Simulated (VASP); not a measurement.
# Ti (Fd-3m) in VASP: single point with r2SCAN

Aim: the single point of Ti with r2SCAN.

All numbers are computed with VASP 6.6.1; they aren't measurements. Logs are shortened: lines on timing, memory, paths and dates and some standing lists are left out, and cuts for length are marked.

## Step 1: The cell of the first run

Symmetry: Fd-3m, No. 227, cubic system. Conventional cell: a = 5.560 Å, b = 5.560 Å, c = 5.560 Å, α = 90.00°, β = 90.00°, γ = 90.00°. Within 3.2 Å of Ti (site symmetry -43m) lie 4 Ti at 2.41 Å.

## Step 2: Single point, r2SCAN

Input file POSCAR:

```
Ti
1.0
    0.0000000000      2.7802137669      2.7802137669
    2.7802137669      0.0000000000      2.7802137669
    2.7802137669      2.7802137669      0.0000000000
Ti
2
Direct
    0.5000000000      0.5000000000      0.5000000000
    0.7500000000      0.7500000000      0.7500000000
```

Input file INCAR.step1:

```
SYSTEM = Ti
PREC     = Accurate       ! precision mode
ENCUT    = 520            ! plane-wave cutoff, eV
ISMEAR   = 0              ! smearing method
SIGMA    = 0.1            ! smearing width, eV
LREAL    = .FALSE.        ! projectors in reciprocal space
LASPH    = .TRUE.         ! aspherical terms in the spheres
NELM     = 80             ! most SCF steps
NBANDS   = 19             ! bands
GGA      = PE             ! functional
ALGO     = Normal         ! electronic algorithm
EDIFF    = 1E-4           ! SCF threshold, eV
LWAVE    = .TRUE.         ! write WAVECAR
LCHARG   = .FALSE.        ! write CHGCAR
```

Input file INCAR.step2:

```
SYSTEM = Ti
PREC     = Accurate       ! precision mode
ENCUT    = 520            ! plane-wave cutoff, eV
EDIFF    = 1E-6           ! SCF threshold, eV
ISMEAR   = 0              ! smearing method
SIGMA    = 0.1            ! smearing width, eV
LREAL    = .FALSE.        ! projectors in reciprocal space
LASPH    = .TRUE.         ! aspherical terms in the spheres
NELM     = 80             ! most SCF steps
ALGO     = Normal         ! electronic algorithm
ISIF     = 2              ! what is computed and relaxed
LWAVE    = .FALSE.        ! write WAVECAR
LCHARG   = .FALSE.        ! write CHGCAR
METAGGA  = R2SCAN         ! meta-GGA
LMIXTAU  = .TRUE.       
NBANDS   = 19             ! bands
ISTART   = 1
```

Input file KPOINTS:

```
regular mesh
0
G
  10 10 10
  0 0 0
```

Potentials or basis: VASP PAW PBE potentials, release 64 (Ti_sv).

Command:

```bash
$ cat potpaw_PBE.64/Ti_sv/POTCAR > POTCAR
$ cp INCAR.step1 INCAR
$ mpirun -np 1 vasp_std > vasp.out
$ cp INCAR.step2 INCAR
$ mpirun -np 1 vasp_std > vasp.out
```

OUTCAR:

```text
SYSTEM = Ti
   PREC = Accurate
   ENCUT = 520
   EDIFF = 1E-6
   ISMEAR = 0
   LREAL = .FALSE.
   LASPH = .TRUE.
   NELM = 80
   ISIF = 2
   METAGGA = R2SCAN
   ISTART = 1

 ion  position               nearest neighbor table
   1  0.500  0.500  0.500-   2 2.41   2 2.41   2 2.41   2 2.41
   2  0.750  0.750  0.750-   1 2.41   1 2.41   1 2.41   1 2.41

  LATTYP: Found a face centered cubic cell.
 ALAT       =     5.5604275338

  Lattice vectors:

 A1 = (   0.0000000000,   2.7802137669,   2.7802137669)
 A2 = (   2.7802137669,   0.0000000000,   2.7802137669)
 A3 = (   2.7802137669,   2.7802137669,   0.0000000000)

Analysis of symmetry for initial positions (statically):
[... 5 lines left out ...]
 face centered cubic supercell.

 Subroutine GETGRP returns: Found 48 space group operations
 (whereof 24 operations were pure point group operations)
 out of a pool of 48 trial point group operations.

The static configuration has the point symmetry T_d .
 The point group associated with its full space group is O_h .

Analysis of symmetry for dynamics (positions and initial velocities):
[... 5 lines left out ...]
 face centered cubic supercell.

 Subroutine GETGRP returns: Found 48 space group operations
 (whereof 24 operations were pure point group operations)
 out of a pool of 48 trial point group operations.

The dynamic configuration has the point symmetry T_d .
 The point group associated with its full space group is O_h .

 Subroutine INISYM returns: Found 48 space group operations
 (whereof 24 operations are pure point group operations),
 and found     1 'primitive' translations

----------------------------------------------------------------------------------------

                                     Primitive cell

  volume of cell :      42.9798

  direct lattice vectors                    reciprocal lattice vectors
     0.000000000  2.780213767  2.780213767    -0.179842286  0.179842286  0.179842286
     2.780213767  0.000000000  2.780213767     0.179842286 -0.179842286  0.179842286
     2.780213767  2.780213767  0.000000000     0.179842286  0.179842286 -0.179842286

  length of vectors
     3.931816015  3.931816015  3.931816015     0.311495977  0.311495977  0.311495977

  position of ions in fractional coordinates (direct lattice)
     0.500000000  0.500000000  0.500000000
     0.750000000  0.750000000  0.750000000

  ion indices of the primitive-cell ions
   primitive index   ion index
                 1           1
                 2           2

[... 62 lines left out ...]
   PREC   = accura    normal or accurate (medium, high low for compatibility)
   ISTART =      1    job   : 0-new  1-cont  2-samecut
   ICHARG =      0    charge: 1-file 2-atom 10-const
   ISPIN  =      1    spin polarized calculation?
   LNONCOLLINEAR =      F non collinear calculations
   LSORBIT =      F    spin-orbit coupling
   LASPH  =      T    aspherical Exc in radial PAW
   ENCUT  =  520.0 eV  38.22 Ry    6.18 a.u.   7.31  7.31  7.31*2*pi/ulx,y,z
   NELM   =     80;   NELMIN=  2; NELMDL=  0     # of ELM steps
   EDIFF  = 0.1E-05   stopping-criterion for ELM
   LREAL  =      F    real-space projection
   EDIFFG = 0.1E-04   stopping-criterion for IOM
   NSW    =      0    number of steps for IOM
   IBRION =     -1    ionic relax: 0-MD 1-quasi-New 2-CG
   NFREE  =      0    steps in history (QN), initial steepest desc. (CG)
   ISIF   =      2    stress and relaxation
   ISYM   =      2    0-nonsym 1-usesym 2-fastsym
   POTIM  = 0.5000    time-step for ionic-motion
   TEBEG  =    0.0;   TEEND  =   0.0 temperature during run
   PSTRESS=    0.0 pullay stress
   NELECT =      24.0000    total number of electrons
   NUPDOWN=      -1.0000    fix difference up-down
   EMIN   =  10.00;   EMAX   =-10.00  energy-range for DOS
   EFERMI =   0.00;   METHOD = LEGACY
   ISMEAR =     0;   SIGMA  =   0.10  broadening in eV -4-tet -1-fermi 0-gaus
   EFERMI_NEDOS =   21; number of points for ismear=-14 and -15
   IALGO  =     38    algorithm
   IMIX   =      4    mixing-type and parameters
     AMIX     =   0.40;   BMIX     =  1.00
     AMIX_MAG =   1.60;   BMIX_MAG =  1.00
  volume/ion in A,a.u.               =      21.49       145.02
  Fermi-wavevector in a.u.,A,eV,Ry     =   1.348105  2.547549 24.727053  1.817387
  Thomas-Fermi vector in A             =   2.475801
   LORBIT       =      0    0 simple, 1 ext, 2 COOP (PROOUT), +10 PAW based schemes
   METAGGA = R2SCAN    functional components
   LHFCALC =     F    Hartree Fock is set to
   AEXX    =    0.0000 exact exchange contribution
   IVDW    =     0    specifies the selected vdW correction
   LEPSILON=     F    determine dielectric tensor
   LRPA    =     F    only Hartree local field effects (RPA)
 non-spin polarized calculation
 Gauss-broadening in eV      SIGMA  =   0.10
  energy-cutoff  :      520.00
  volume of cell :       42.98
 maximum number of plane-waves:      1185
 NGX is ok and might be reduce to    30
   NGX = 15   NGY = 15   NGZ = 15

 number of electron      24.0000005 magnetization

 Free energy of the ion-electron system (eV)
  ---------------------------------------------------
  ext. energy  EPLUGINS =         0.00000000
  ---------------------------------------------------
  free energy    TOTEN  =       -20.73623938 eV

  energy without entropy =      -20.70265154  energy(sigma->0) =      -20.71944546

 E-fermi :   6.0202     XC(G=0): -10.9736

 val. band max:        6.0167367693   @ k =   0.1000   0.0000   0.0000
 cond. band min:       6.0213971088   @ k =   0.4000   0.4000   0.0000
 fundamental gap:      0.0046603395
 Fermi energy:         6.0202436938

 k-point     1 :       0.0000    0.0000    0.0000
  band No.  band energies     occupation
      1     -53.1420      2.00000
      2     -52.5123      2.00000
      3     -28.5922      2.00000
      4     -28.5922      2.00000
      5     -28.5922      2.00000
      6     -27.7298      2.00000
[... 505 lines left out ...]
      6     -27.9711      2.00000
[... 11 lines left out ...]
     18       9.1062      0.00000
     19      10.3754      0.00000

 [... further k-points ...]
[... 5 lines left out ...]
  --------------------------------------------------------------------------------------
  -------------------------------------------------------------------------------------
  Total        0.0841292      0.0841292      0.0841292      0.0000000      0.0000000     -0.0000000
  in kB        3.1361211      3.1361211      3.1361211      0.0000000      0.0000000     -0.0000000
  external PRESSURE =       3.1361211 kB  Pullay stress =       0.0000000 kB

 VOLUME and BASIS-vectors are now :
 -----------------------------------------------------------------------------
  energy-cutoff  :      520.00
  volume of cell :       42.98
      direct lattice vectors                 reciprocal lattice vectors
     0.000000000  2.780213767  2.780213767    -0.179842286  0.179842286  0.179842286
     2.780213767  0.000000000  2.780213767     0.179842286 -0.179842286  0.179842286
     2.780213767  2.780213767  0.000000000     0.179842286  0.179842286 -0.179842286

 POSITION                                       TOTAL-FORCE (eV/Angst)
 -----------------------------------------------------------------------------------
      2.78021      2.78021      2.78021         0.000000      0.000000      0.000000
      4.17032      4.17032      4.17032        -0.000000      0.000000      0.000000
 -----------------------------------------------------------------------------------
    total drift:                                0.000000     -0.000000     -0.000000

  FREE ENERGIE OF THE ION-ELECTRON SYSTEM (eV)
  ---------------------------------------------------
  free  energy   TOTEN  =       -20.7362393826 eV

  energy  without entropy=      -20.7026515430  energy(sigma->0) =      -20.71944546
```

OSZICAR.step1:

```text
N       E                     dE             d eps       ncg     rms          rms(c)
DAV:   1     0.278053395845E+03    0.27805E+03   -0.13173E+04  1786   0.151E+03
DAV:   2     0.181322956441E+02   -0.25992E+03   -0.25545E+03  1838   0.440E+02
DAV:   3    -0.976558873533E+01   -0.27898E+02   -0.27036E+02  3463   0.123E+02
DAV:   4    -0.115454672749E+02   -0.17799E+01   -0.17606E+01  2058   0.301E+01
DAV:   5    -0.116519566799E+02   -0.10649E+00   -0.10641E+00  2655   0.562E+00    0.922E+00
DAV:   6    -0.108802521140E+02    0.77170E+00   -0.53630E+00  2302   0.180E+01    0.288E+00
DAV:   7    -0.109209207866E+02   -0.40669E-01   -0.18224E-01  2414   0.334E+00    0.222E+00
DAV:   8    -0.109620039757E+02   -0.41083E-01   -0.15278E-01  1957   0.294E+00    0.658E-01
DAV:   9    -0.109620890185E+02   -0.85043E-04   -0.21137E-02  1984   0.107E+00    0.290E-01
DAV:  10    -0.109625336508E+02   -0.44463E-03   -0.29270E-03  1895   0.420E-01    0.391E-02
DAV:  11    -0.109625668239E+02   -0.33173E-04   -0.30487E-04  1755   0.988E-02
   1 F= -.10962567E+02 E0= -.10944395E+02  d E =-.363438E-01
```

Wall time 2.8 min (1 thread of Intel Xeon Platinum 8259CL at 2.50GHz (Skylake/Cascade Lake), shared host); peak memory 0.18 GiB.

Results:

```
Free energy            : -20.7362 eV
Pressure               : 0.3 GPa
Band gap on the k mesh : zero (band 12 reaches 6.14 eV, above the bottom of band 13 at 5.86 eV)
```

Caveat: the PAW data sets were made with another functional, which shifts forces and pressure a little.
